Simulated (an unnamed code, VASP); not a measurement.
**One calculation of Ti, two programs**

```
Ti
1.0
     0.00000    2.03000    1.95388
     2.03000    0.00000    1.95388
     2.03000    2.03000    0.00000
Ti
1
Cartesian
  0.0000 0.0000 0.0000
```

Change from the starting cell: strain -0.0375 x Voigt [0, 0, 1, 0, 0, 0], atoms carried along.

Alike in both runs: task single point; functional r2SCAN; k mesh 20 × 20 × 20; occupations gaussian, width 0.15 eV; no spin polarisation.

|  | VASP | unnamed code |
| --- | --- | --- |
| version | VASP 6.6.1 | unnamed code |
| potentials or method | VASP PAW PBE potentials, release 64 (Ti_sv) | scalar-relativistic, plane waves, PAW |
| plane-wave cutoff (eV) | 520 | 500 |
| valence electrons in the cell | 12 | 12 |

The unnamed code gave:

```
gap on the k mesh at the Fermi level (eV)                     : none
pressure (GPa)                                                : 9.5
traceless stress, the component that is largest in VASP (GPa) : 0.80
```

Q: Estimate VASP's values.

A: gap on the k mesh at the Fermi level (eV): none; pressure (GPa): 9.9; traceless stress, the component that is largest in VASP (GPa): 0.81.

VASP's potentials were made for PBE, not for r2SCAN. A gap of «none» marks a metal or a gap that the smearing closes.

Time and hardware:

- unnamed code: 26 s of wall time on 1 thread of an Intel Xeon at 2.5 GHz (Skylake/Cascade Lake), started by `dft run input.yaml --threads 1 --pin off --max-ram 2560MiB --backend cpu --events-out ev --progress --plain --runs-dir out`.

Each time is that of a single run on a host shared with other jobs, which can slow it. A time includes anything else that the run computed. The unnamed code was a development build.
